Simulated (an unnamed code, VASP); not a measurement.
## Au in VASP and in the unnamed code

```
Au
1.0
     2.90000    0.00000    0.00000
    -1.45000    2.51147    0.00000
     0.00000    0.00000    4.73360
Au
2
Direct
  0.33333 0.66667 0.75000
  0.66667 0.33333 0.25000
```

Change from the starting cell: z stretched by -3 %, ions relaxed.

Alike in both runs: functional PBE; k mesh 18 × 18 × 10; occupations fermi-dirac, width 0.05 eV; no spin polarisation.

The unnamed code relaxed the structure, and its values are those at the end. VASP's run is a single point on that final structure, the one shown.

|  | VASP | unnamed code |
| --- | --- | --- |
| version | VASP 6.6.1 | unnamed code |
| potentials or method | VASP PAW PBE potentials, release 64 (Au) | plane-wave PAW, scalar-relativistic |
| plane-wave cutoff (eV) | 520 | 420 |
| valence electrons in the cell | 22 | 38 |

|  | VASP | unnamed code | unnamed code less VASP |
| --- | --- | --- | --- |
| pressure (GPa) | 6.5 | 6.8 | +0.28 |

VASP's potentials hold 22 valence electrons a cell and the unnamed code's 38, so a difference there can come from the potentials and not from the codes. The unnamed code's warnings: stress scf threshold loose.

Spin-orbit coupling is off throughout.

How long it took:

- unnamed code: 11 s of wall time on 1 thread of an Arm Neoverse V1, started by `dft run input.yaml --threads 1 --pin off --max-ram 3072MiB --backend cpu --events-out ev --progress --plain --runs-dir out`.

Each time is that of a single run on a host shared with other jobs, which can slow it. The unnamed code's time covers its whole relaxation. The unnamed code was a development build.
